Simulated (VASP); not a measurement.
Write the native input for VASP 6.6.1 that does the following.

```yaml
Task: single point
Functional: PBE
Dispersion: D3(BJ)
Potentials_or_basis: VASP PAW PBE potentials, release 64 (C, O)
Cutoff: 520 eV
k_mesh: 4 × 4 × 1
Occupations: gaussian, width 0.05 eV
Spin: no spin polarisation
Dipole_correction: yes
Further_INCAR_settings: LREAL = Auto; ALGO = Normal; EDIFF = 1e-06; NBANDS = 112
```

The structure of C41O lies in POSCAR:

```
C41O
1.0
    7.2946484380      0.0000000000      0.0000000000
   -3.3317658956      7.8620301879      0.0000000000
    0.0000000000      0.0000000000     23.5809581711
C O
41 1
Direct
    0.2500899670      0.1666966556      0.1696283913
    0.2500899670      0.6666966556      0.1696283913
    0.7500899670      0.1666966556      0.1696283913
    0.7500899670      0.6666966556      0.1696283913
    0.2499100331      0.3333033444      0.1696283913
    0.2499100331      0.8333033444      0.1696283913
    0.7499100330      0.3333033444      0.1696283913
    0.7499100331      0.8333033444      0.1696283913
    0.2500899670      0.4166966557      0.2218942371
    0.2500899670      0.9166966557      0.2218942371
    0.7500899670      0.4166966557      0.2218942371
    0.7500899670      0.9166966557      0.2218942371
    0.2499100331      0.0833033444      0.2218942371
    0.2499100331      0.5833033444      0.2218942371
    0.7499100331      0.0833033444      0.2218942371
    0.7499100331      0.5833033444      0.2218942371
    0.2500106166      0.1676584830      0.2741412246
    0.2500106166      0.6676584830      0.2741412246
    0.7500106166      0.1676584830      0.2741412246
    0.7500106166      0.6676584830      0.2741412246
    0.2499893834      0.3323415170      0.2741412246
    0.2499893834      0.8323415170      0.2741412246
    0.7499893834      0.3323415170      0.2741412246
    0.7499893834      0.8323415170      0.2741412246
    0.2500643137      0.4183240206      0.3266192408
    0.2500643137      0.9183240206      0.3266192408
    0.7500643137      0.4183240206      0.3266192408
    0.7500643137      0.9183240206      0.3266192408
    0.2499356863      0.0816759794      0.3266192408
    0.2499356863      0.5816759794      0.3266192408
    0.7499356863      0.0816759794      0.3266192408
    0.7499356863      0.5816759794      0.3266192408
    0.2498811848      0.1772167637      0.3744953071
    0.2498811848      0.6772167637      0.3744953071
    0.7498811848      0.1772167637      0.3744953071
    0.7498811848      0.6772167637      0.3744953071
    0.2501188152      0.3227832363      0.3744953071
    0.2501188152      0.8227832363      0.3744953071
    0.7501188152      0.3227832363      0.3744953071
    0.7501188152      0.8227832363      0.3744953071
    0.3748811848      0.3022167637      0.5504847630
    0.3748811848      0.3022167637      0.5017166005
```

One way to write it, as run:

INCAR

```
PREC = Accurate ; ENCUT = 520
EDIFF = 1E-6 ; ISMEAR = 0
SIGMA = 0.05 ; LREAL = Auto
LASPH = T ; NELM = 80
ALGO = Normal ; ISIF = 2
LWAVE = F ; LCHARG = T
LDIPOL = T ; IDIPOL = 3
DIPOL = 0.5 0.5 0.285 ; GGA = PE
IVDW = 12 ; LELF = T
LVHAR = T ; LVACPOTAV = T
NBANDS = 112 ; LUSENCCL = F
```

KPOINTS

```
Automatic mesh
0
Gamma
  4 4 1
```

Potentials or basis: VASP PAW PBE potentials, release 64 (C, O).

Launch:

```sh
$ cat potpaw_PBE.64/C/POTCAR potpaw_PBE.64/O/POTCAR > POTCAR
$ mpirun -np 1 vasp_std > vasp.out
```

Results of the run:

| Quantity | Value |
| --- | --- |
| Largest force | 6.695 eV/Å |
| Band gap on the k mesh | 0.01 eV (least direct gap 0.03 eV) |
| Dispersion energy per atom | -0.113 eV |

It took 5.9 min on 1 × NVIDIA H100 80GB with 1 thread of AMD EPYC 7R13 Processor (Zen 3) (shared host), peak memory 2.4 GiB.
